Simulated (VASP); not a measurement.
Here is a VASP 6.6.1 calculation.

INCAR

```
PREC     = Accurate       # precision mode
ENCUT    = 500            # plane-wave cutoff, eV
EDIFF    = 1E-6           # SCF threshold, eV
ISMEAR   = 0              # smearing method
SIGMA    = 0.1            # smearing width, eV
LREAL    = False          # projectors in reciprocal space
LASPH    = True           # aspherical terms in the spheres
NELM     = 120            # most SCF steps
ALGO     = Normal         # electronic algorithm
ISIF     = 2              # what is computed and relaxed
LWAVE    = False          # write WAVECAR
LCHARG   = True           # write CHGCAR
GGA      = PE             # functional
LELF     = True           # ELF
LVHAR    = True         
NBANDS   = 19             # bands
GGA_COMPAT= False
```

KPOINTS

```
Automatic mesh
0
Gamma
  4 4 4
```

Contents of POSCAR:

```
Al2Si
1.0
    5.4292583499      0.0000000000      0.0000000000
    0.0000000000      3.7187070235      0.0000000000
    0.0000000000      0.0000000000      5.4769884439
Al Si
4 2
Direct
    0.2500020448      0.0000527238      0.2805367422
    0.7499979552      0.0000527238      0.2805367422
    0.2499979552     -0.0000527238      0.7805367422
    0.7500020448     -0.0000527238      0.7805367422
    0.0000000000      0.5000578216      0.0305275332
    0.5000000000      0.4999421784      0.5305275332
```

Potentials or basis: VASP PAW PBE potentials, release 64 (Al, Si).

Run with:

```sh
$ cat potpaw_PBE.64/Al/POTCAR potpaw_PBE.64/Si/POTCAR > POTCAR
$ mpirun -np 1 vasp_std > vasp.out
```

Estimate the pressure.

0.1 GPa.

Estimate the band gap on the k mesh.

zero (bands 10 and 11 overlap by 2.91 eV).

Stress tensor (GPa, compression positive):
```
 0.15  0.00  0.00
 0.00 -0.25  0.00
 0.00  0.00  0.31
```

Caveat: the k points lie up to 0.42 Å⁻¹ apart, too coarse for converged energies and pressures of a metal.

Run time: the PBE single point behind this (6 atoms in its input) needed 75 s (wall time) on one MPI rank of Intel Xeon 8481C. The host was shared with other jobs.
